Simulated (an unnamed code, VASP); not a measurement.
## Mg2W in VASP and in the unnamed code

```xyz
6
Lattice="-3.4027 3.4027 2.6098 3.4027 -3.4027 2.6098 3.4027 3.4027 -2.6098" Properties=species:S:1:pos:R:3 pbc="T T T"
Mg    3.4027    1.5237    0.0000
Mg    1.5237    3.4027    0.0000
Mg    1.8789    0.0000    2.6098
Mg    0.0000    1.8789    2.6098
W     0.0000    0.0000    1.3049
W     0.0000    0.0000    3.9147
```

Alike in both runs: task relaxation of cell and atoms; functional PBE; k mesh 4 × 4 × 4; occupations gaussian, width 0.1 eV; no spin polarisation.

|  | VASP | unnamed code |
| --- | --- | --- |
| version | VASP 6.6.1 | unnamed code |
| potentials or method | VASP PAW PBE potentials, release 64 (Mg, W_sv), cutoff 600 eV | scalar-relativistic, plane waves, PAW |
| valence electrons in the cell | 36 | 68 |

```tsv
	VASP	unnamed code	unnamed code less VASP
gap on the k mesh at the Fermi level, each at its own relaxed structure (eV)	none	none	-
relaxed volume (Å³/atom)	26.40	26.39	-0.009
relaxed length of the cell vector where the two differ most in proportion (Å)	6.162	6.164	+0.0015
```

A gap of «none» marks a metal or a gap that the smearing closes. VASP's potentials hold 36 valence electrons a cell and the unnamed code's 68, so a difference there can come from the potentials and not from the codes.

The k mesh is coarse, so the values compare programs but aren't converged. Neither program's run includes spin-orbit coupling. Noted on VASP's run: the volume moved by over 15 %.

Run times:

- unnamed code: 27 s of wall time on 1 thread of an Intel Xeon 6975P-C (Granite Rapids), started by `dft run input.yaml --threads 1 --pin off --max-ram 2560MiB --backend cpu --events-out ev --progress --plain --runs-dir out`.

Each run was timed once on a shared host, so it is rough. The unnamed code's time covers its whole relaxation, of 13 steps. The unnamed code was a development build. These times show the scale of the cost.
